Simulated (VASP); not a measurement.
# HfS2 in VASP: single point with PBE+D3(BJ)

Aim: the single point of HfS2 with PBE+D3(BJ).

Everything below comes from runs of VASP 6.6.1. Logs are shortened: lines on timing, memory, paths and dates and some standing lists are left out, and cuts for length are marked.

### Step 1. The cell of the first run

The cell holds a slab with vacuum, 3 atoms: a = 3.594 Å, b = 3.594 Å, c = 22.480 Å, α = 90.00°, β = 90.00°, γ = 120.00°.

### Step 2. Single point, PBE+D3(BJ)

Input file INCAR:

```
SYSTEM = HfS2
PREC = Accurate ; ENCUT = 400
EDIFF = 1E-6 ; ISMEAR = 0
SIGMA = 0.04 ; LREAL = .False.
LASPH = .True. ; NELM = 120
ALGO = Normal ; ISIF = 2
LWAVE = .False. ; LCHARG = .True.
LDIPOL = .True. ; IDIPOL = 3
DIPOL = 0.5 0.5 0.392 ; GGA = PE
IVDW = 12 ; LELF = .True.
LVHAR = .True. ; LVACPOTAV = .True.
NBANDS = 18 ; GGA_COMPAT = .False.
NELMDL = -8
```

Input file KPOINTS:

```
regular mesh
0
Gamma
  12 12 1
  0 0 0
```

Input file POSCAR:

```
HfS2
1.0
    3.5943749694      0.0000000000      0.0000000000
   -1.7971874847      3.1128200342      0.0000000000
    0.0000000000      0.0000000000     22.4800000000
S Hf
2 1
Direct
    0.3333333333      0.6666666667      0.3265205554
    0.6666666667      0.3333333333      0.4569047630
    0.0000000000      0.0000000000      0.3917573330
```

Potentials or basis: VASP PAW PBE potentials, release 64 (S, Hf_pv).

The run is started by

```sh
cat potpaw_PBE.64/S/POTCAR potpaw_PBE.64/Hf_pv/POTCAR > POTCAR
mpirun -np 1 vasp_std > vasp.out
```

OUTCAR:

```text
SYSTEM = HfS2
   PREC = Accurate
   ENCUT = 400
   EDIFF = 1E-6
   ISMEAR = 0
   LREAL = .False.
   LASPH = .True.
   NELM = 120
   ISIF = 2
   GGA = PE
   IVDW = 12
   NELMDL = -8
 IVDW          = 12

 ion  position               nearest neighbor table
   1  0.333  0.667  0.327-   3 2.54   3 2.54   3 2.54
   2  0.667  0.333  0.457-   3 2.54   3 2.54   3 2.54
   3  0.000  0.000  0.392-   2 2.54   2 2.54   2 2.54   1 2.54   1 2.54   1 2.54

  LATTYP: Found a hexagonal cell.
 ALAT       =     3.5943749694
 C/A-ratio  =     6.2542167112

  Lattice vectors:

 A1 = (   3.5943749694,   0.0000000000,   0.0000000000)
 A2 = (  -1.7971874847,   3.1128200342,   0.0000000000)
 A3 = (   0.0000000000,   0.0000000000,  22.4800000000)

Analysis of symmetry for initial positions (statically):
=====================================================================
 Subroutine PRICEL returns:
 Original cell was already a primitive cell.

 Routine SETGRP: Setting up the symmetry group for a
 hexagonal supercell.

 Subroutine GETGRP returns: Found  6 space group operations
 (whereof  6 operations were pure point group operations)
 out of a pool of 24 trial point group operations.

The static configuration has the point symmetry C_3v.

Analysis of symmetry for dynamics (positions and initial velocities):
=====================================================================
 Subroutine PRICEL returns:
 Original cell was already a primitive cell.

 Routine SETGRP: Setting up the symmetry group for a
 hexagonal supercell.

 Subroutine GETGRP returns: Found  6 space group operations
 (whereof  6 operations were pure point group operations)
 out of a pool of 24 trial point group operations.

The dynamic configuration has the point symmetry C_3v.

 Subroutine INISYM returns: Found  6 space group operations
 (whereof  6 operations are pure point group operations),
 and found     1 'primitive' translations

----------------------------------------------------------------------------------------

                                     Primitive cell

  volume of cell :     251.5207

  direct lattice vectors                    reciprocal lattice vectors
     3.594374969  0.000000000  0.000000000     0.278212487  0.160626054  0.000000000
    -1.797187485  3.112820034  0.000000000     0.000000000  0.321252109  0.000000000
     0.000000000  0.000000000 22.480000000     0.000000000  0.000000000  0.044483986

  length of vectors
     3.594374969  3.594374969 22.480000000     0.321252109  0.321252109  0.044483986

  position of ions in fractional coordinates (direct lattice)
     0.333333333  0.666666667  0.326520555
     0.666666667  0.333333333  0.456904763
     0.000000000  0.000000000  0.391757333

  ion indices of the primitive-cell ions
   primitive index   ion index
                 1           1
                 2           2
                 3           3

----------------------------------------------------------------------------------------

 KPOINTS: regular mesh

Automatic generation of k-mesh.
 Grid dimensions read from file:
 generate k-points for:   12   12    1

 Generating k-lattice:

  Cartesian coordinates                     Fractional coordinates (reciprocal lattice)
     0.023184374  0.013385505  0.000000000     0.083333333 -0.000000000  0.000000000
     0.000000000  0.026771009  0.000000000     0.000000000  0.083333333  0.000000000
     0.000000000  0.000000000  0.044483986     0.000000000  0.000000000  1.000000000

  Length of vectors
     0.026771009  0.026771009  0.044483986

  Shift w.r.t. Gamma in fractional coordinates (k-lattice)
     0.000000000  0.000000000  0.000000000

 Subroutine IBZKPT returns following result:
 ===========================================

 Found     19 irreducible k-points:

 Following reciprocal coordinates:
            Coordinates               Weight
  0.000000  0.000000  0.000000      1.000000
  0.083333  0.000000  0.000000      6.000000
  0.166667  0.000000  0.000000      6.000000
  0.250000  0.000000  0.000000      6.000000
  0.333333  0.000000  0.000000      6.000000
  0.416667 -0.000000  0.000000      6.000000
[... 11 lines left out ...]
  0.333333  0.250000  0.000000     12.000000
  0.333333  0.333333  0.000000      2.000000
   k-points           NKPTS =     19   k-points in BZ     NKDIM =     19   number of bands    NBANDS=     18
   number of dos      NEDOS =    301   number of ions     NIONS =      3
   total plane-waves  NPLWV =  86400
   dimension x,y,z NGX =    24 NGY =   24 NGZ =  150
   dimension x,y,z NGXF=    48 NGYF=   48 NGZF=  300
   ions per type =               2   1
   NGX,Y,Z   is equivalent  to a cutoff of  11.10, 11.10, 11.09 a.u.
   NGXF,Y,Z  is equivalent  to a cutoff of  22.20, 22.20, 22.19 a.u.
 SYSTEM =  HfS2
   PREC   = accura    normal or accurate (medium, high low for compatibility)
   ISTART =      0    job   : 0-new  1-cont  2-samecut
   ICHARG =      2    charge: 1-file 2-atom 10-const
   ISPIN  =      1    spin polarized calculation?
   LNONCOLLINEAR =      F non collinear calculations
   LSORBIT =      F    spin-orbit coupling
   LASPH  =      T    aspherical Exc in radial PAW
   ENCUT  =  400.0 eV  29.40 Ry    5.42 a.u.   5.86  5.86 36.66*2*pi/ulx,y,z
   NELM   =    120;   NELMIN=  2; NELMDL= -8     # of ELM steps
   EDIFF  = 0.1E-05   stopping-criterion for ELM
   LREAL  =      F    real-space projection
   EDIFFG = 0.1E-04   stopping-criterion for IOM
   NSW    =      0    number of steps for IOM
   IBRION =     -1    ionic relax: 0-MD 1-quasi-New 2-CG
   NFREE  =      0    steps in history (QN), initial steepest desc. (CG)
   ISIF   =      2    stress and relaxation
   ISYM   =      2    0-nonsym 1-usesym 2-fastsym
   POTIM  = 0.5000    time-step for ionic-motion
   TEBEG  =    0.0;   TEEND  =   0.0 temperature during run
   PSTRESS=    0.0 pullay stress
   NELECT =      22.0000    total number of electrons
   NUPDOWN=      -1.0000    fix difference up-down
   EMIN   =  10.00;   EMAX   =-10.00  energy-range for DOS
   EFERMI =   0.00;   METHOD = LEGACY
   ISMEAR =     0;   SIGMA  =   0.04  broadening in eV -4-tet -1-fermi 0-gaus
   EFERMI_NEDOS =   21; number of points for ismear=-14 and -15
   IALGO  =     38    algorithm
   IMIX   =      4    mixing-type and parameters
     AMIX     =   0.40;   BMIX     =  1.00
     AMIX_MAG =   1.60;   BMIX_MAG =  1.00
  volume/ion in A,a.u.               =      83.84       565.78
  Fermi-wavevector in a.u.,A,eV,Ry     =   0.726704  1.373272  7.185228  0.528099
  Thomas-Fermi vector in A             =   1.817744
   LORBIT       =      0    0 simple, 1 ext, 2 COOP (PROOUT), +10 PAW based schemes
   GGA     = PE    functional components
   LHFCALC =     F    Hartree Fock is set to
   AEXX    =    0.0000 exact exchange contribution
   IVDW    =    12    specifies the selected vdW correction
   LEPSILON=     F    determine dielectric tensor
   LRPA    =     F    only Hartree local field effects (RPA)
 non-spin polarized calculation
 Gauss-broadening in eV      SIGMA  =   0.04
  energy-cutoff  :      400.00
  volume of cell :      251.52
 maximum number of plane-waves:      4600
 NGX is ok and might be reduce to    24
   NGX = 11   NGY = 11   NGZ = 73

 dipolmoment           0.000000      0.000000      0.000218 electrons x Angstroem

 number of electron      22.0000010 magnetization

 dipolmoment           0.000000      0.000000     -0.000413 electrons x Angstroem

 Free energy of the ion-electron system (eV)
  ---------------------------------------------------
  ext. energy  EPLUGINS =         0.00000000
  ---------------------------------------------------
  free energy    TOTEN  =       -22.90941003 eV

  energy without entropy =      -22.90941003  energy(sigma->0) =      -22.90941003

 E-fermi :  -3.5621     XC(G=0):  -2.9907

 val. band max:       -3.7635509606   @ k =   0.0000   0.0000   0.0000
 cond. band min:      -2.6200820745   @ k =   0.5000   0.0000   0.0000
 fundamental gap:      1.1434688861
 Fermi energy:        -3.5621437141

 k-point     1 :       0.0000    0.0000    0.0000
  band No.  band energies     occupation
      1     -34.4115      2.00000
      2     -34.2969      2.00000
      3     -34.2969      2.00000
      4     -16.6884      2.00000
      5     -15.3006      2.00000
      6      -7.9788      2.00000
[... 10 lines left out ...]
     17       1.9184      0.00000
     18       2.1565      0.00000

 k-point     2 :       0.0833    0.0000    0.0000
  band No.  band energies     occupation
      1     -34.4087      2.00000
      2     -34.3114      2.00000
      3     -34.3002      2.00000
      4     -16.6054      2.00000
      5     -15.3038      2.00000
      6      -7.8855      2.00000
[... 10 lines left out ...]
     17       1.8797      0.00000
     18       2.3231      0.00000

 k-point     3 :       0.1667    0.0000    0.0000
  band No.  band energies     occupation
      1     -34.4010      2.00000
      2     -34.3506      2.00000
      3     -34.3090      2.00000
      4     -16.3722      2.00000
      5     -15.3115      2.00000
      6      -7.6337      2.00000
[... 10 lines left out ...]
     17       2.3632      0.00000
     18       2.7355      0.00000

 k-point     4 :       0.2500    0.0000    0.0000
  band No.  band energies     occupation
      1     -34.4046      2.00000
      2     -34.3896      2.00000
      3     -34.3211      2.00000
      4     -16.0395      2.00000
      5     -15.3136      2.00000
      6      -7.4519      2.00000
[... 10 lines left out ...]
     17       2.9839      0.00000
     18       3.2685      0.00000

 k-point     5 :       0.3333    0.0000    0.0000
  band No.  band energies     occupation
      1     -34.4565      2.00000
      2     -34.3796      2.00000
      3     -34.3331      2.00000
      4     -15.7176      2.00000
      5     -15.2689      2.00000
      6      -7.8473      2.00000
[... 10 lines left out ...]
     17       2.9594      0.00000
     18       3.7895      0.00000

 k-point     6 :       0.4167   -0.0000    0.0000
  band No.  band energies     occupation
      1     -34.4943      2.00000
      2     -34.3719      2.00000
      3     -34.3419      2.00000
      4     -15.5671      2.00000
      5     -15.1180      2.00000
      6      -8.3850      2.00000
[... 10 lines left out ...]
     17       2.9806      0.00000
     18       3.0908      0.00000

 k-point     7 :       0.5000    0.0000    0.0000
  band No.  band energies     occupation
      1     -34.5081      2.00000
      2     -34.3690      2.00000
      3     -34.3451      2.00000
      4     -15.5418      2.00000
      5     -15.0235      2.00000
      6      -8.6034      2.00000
[... 10 lines left out ...]
     17       2.6008      0.00000
     18       3.7377      0.00000

 k-point     8 :       0.0833    0.0833    0.0000
  band No.  band energies     occupation
      1     -34.4034      2.00000
      2     -34.3375      2.00000
      3     -34.3069      2.00000
      4     -16.4471      2.00000
      5     -15.3095      2.00000
      6      -7.7095      2.00000
[... 10 lines left out ...]
     17       2.2413      0.00000
     18       2.6103      0.00000
[... 124 lines left out ...]
     17       3.7894      0.00000
     18       4.1128      0.00000

 k-point    15 :       0.3333    0.1667    0.0000
  band No.  band energies     occupation
      1     -34.4808      2.00000
      2     -34.3741      2.00000
      3     -34.3682      2.00000
      4     -15.4213      2.00000
      5     -15.1633      2.00000
      6      -8.0980      2.00000
[... 10 lines left out ...]
     17       3.5116      0.00000
     18       3.9926      0.00000

 k-point    16 :       0.4167    0.1667    0.0000
  band No.  band energies     occupation
      1     -34.4899      2.00000
      2     -34.3788      2.00000
      3     -34.3668      2.00000
      4     -15.4081      2.00000
      5     -15.0730      2.00000
      6      -8.2710      2.00000
[... 10 lines left out ...]
     17       3.6418      0.00000
     18       3.9069      0.00000

 k-point    17 :       0.2500    0.2500    0.0000
  band No.  band energies     occupation
      1     -34.4677      2.00000
      2     -34.3870      2.00000
      3     -34.3687      2.00000
      4     -15.3032      2.00000
      5     -15.2877      2.00000
      6      -7.8041      2.00000
[... 10 lines left out ...]
     17       4.0896      0.00000
     18       4.3309      0.00000

 k-point    18 :       0.3333    0.2500    0.0000
  band No.  band energies     occupation
      1     -34.4694      2.00000
      2     -34.4083      2.00000
      3     -34.3654      2.00000
      4     -15.2853      2.00000
      5     -15.1476      2.00000
      6      -7.8863      2.00000
[... 10 lines left out ...]
     17       4.0877      0.00000
     18       4.5407      0.00000

 k-point    19 :       0.3333    0.3333    0.0000
  band No.  band energies     occupation
      1     -34.4432      2.00000
      2     -34.4431      2.00000
      3     -34.3641      2.00000
      4     -15.1925      2.00000
      5     -15.1847      2.00000
      6      -7.5522      2.00000
[... 10 lines left out ...]
     17       4.1596      0.00000
     18       5.3986      0.00000

------------------------ aborting loop because EDIFF is reached ----------------------------------------

 Edisp (eV)   -0.69436

 E8    (eV) :    -0.3187

  FORCE on cell =-STRESS in cart. coord.  units (eV):
  Direction    XX          YY          ZZ          XY          YZ          ZX
  --------------------------------------------------------------------------------------
  -------------------------------------------------------------------------------------
  Total       0.21201     0.21201    -0.19384     0.00000    -0.00000     0.00000
  in kB       1.35052     1.35052    -1.23476     0.00000    -0.00000     0.00000
  external pressure =        0.49 kB  Pullay stress =        0.00 kB

 VOLUME and BASIS-vectors are now :
 -----------------------------------------------------------------------------
  energy-cutoff  :      400.00
  volume of cell :      251.52
      direct lattice vectors                 reciprocal lattice vectors
     3.594374969  0.000000000  0.000000000     0.278212487  0.160626054  0.000000000
    -1.797187485  3.112820034  0.000000000     0.000000000  0.321252109  0.000000000
     0.000000000  0.000000000 22.480000000     0.000000000  0.000000000  0.044483986

 POSITION                                       TOTAL-FORCE (eV/Angst)
 -----------------------------------------------------------------------------------
     -0.00000      2.07521      7.34018         0.000000     -0.000000      0.066063
      1.79719      1.03761     10.27122        -0.000000     -0.000000     -0.047614
      0.00000      0.00000      8.80670        -0.000000      0.000000     -0.018449
 -----------------------------------------------------------------------------------
    total drift:                                0.000000      0.000000     -0.000163

  FREE ENERGIE OF THE ION-ELECTRON SYSTEM (eV)
  ---------------------------------------------------
  free  energy   TOTEN  =       -23.6037685920 eV

  energy  without entropy=      -23.6037685920  energy(sigma->0) =      -23.60376859

 vacuum level on the upper side and lower side of the slab         2.525         2.532
```

It took 46 s on 1 thread of AMD EPYC 9R45 (Zen 5), shared host; peak memory 0.25 GiB.

Results:

```yaml
Free_energy: -23.6038 eV
Largest_force: 0.066 eV/Å
Band_gap_on_the_k_mesh: 1.14 eV (least direct gap 2.07 eV)
Dispersion_energy_per_atom: -0.231 eV
```

Forces on the atoms (eV/Å):
```
S    0.000  0.000  0.066
S    0.000  0.000 -0.048
Hf   0.000  0.000 -0.018
```

Levels at points of the mesh, in eV from the valence-band top:
```csv
k point,band 7,band 8,band 9,band 10,band 11,band 12,band 13,band 14,band 15,band 16
"(0.00, 0.00, 0.00)",-2.59,-2.59,-1.01,0.00,0.00,2.07,2.07,2.71,5.32,5.68
"(0.50, 0.00, 0.00)",-3.10,-2.43,-2.42,-1.38,-1.04,1.14,4.23,4.36,6.23,6.26
```

Caveat: spin-orbit coupling is left out, which moves the levels of the heavy elements.
